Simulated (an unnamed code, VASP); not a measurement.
**One calculation of TiO2, two programs**

```
Ti O
1.0
     0.00000    2.39683    2.39683
     2.39683    0.00000    2.39683
     2.39683    2.39683    0.00000
Ti O
1 2
Cartesian
  0.0000 0.0000 0.0000
  1.1984 1.1984 1.1984
  3.5952 3.5952 3.5952
```

Alike in both runs: task single point; functional r2SCAN; k mesh 6 × 6 × 6; occupations gaussian, width 0.001 eV; no spin polarisation.

|  | VASP | unnamed code |
| --- | --- | --- |
| version | VASP 6.6.1 | unnamed code |
| potentials or method | VASP PAW PBE potentials, release 64 (Ti_sv, O_h) | plane waves |
| plane-wave cutoff (eV) | 1480 | 500 |
| valence electrons in the cell | 24 | 24 |

```csv
,VASP,unnamed code,unnamed code less VASP
gap on the k mesh at the Fermi level (eV),1.55,1.51,-0.042
pressure (GPa),1.4,0.0,-1.37
```

VASP's potentials were made for PBE, not for r2SCAN. The functional is the same, so the differences come from potentials, cutoffs and numerics.

Cost of the runs:

- unnamed code: 1.4 s of wall time on 4 threads of an Arm Neoverse N1, started by `dft run input.yaml --threads 4 --pin off --max-ram 3686MiB --backend cpu --events-out ev --progress --plain --runs-dir out`.

Each run was timed once on a host shared with other jobs, which can slow it. A time includes anything else that the run computed. The unnamed code was a development build. These times show the scale of the cost.
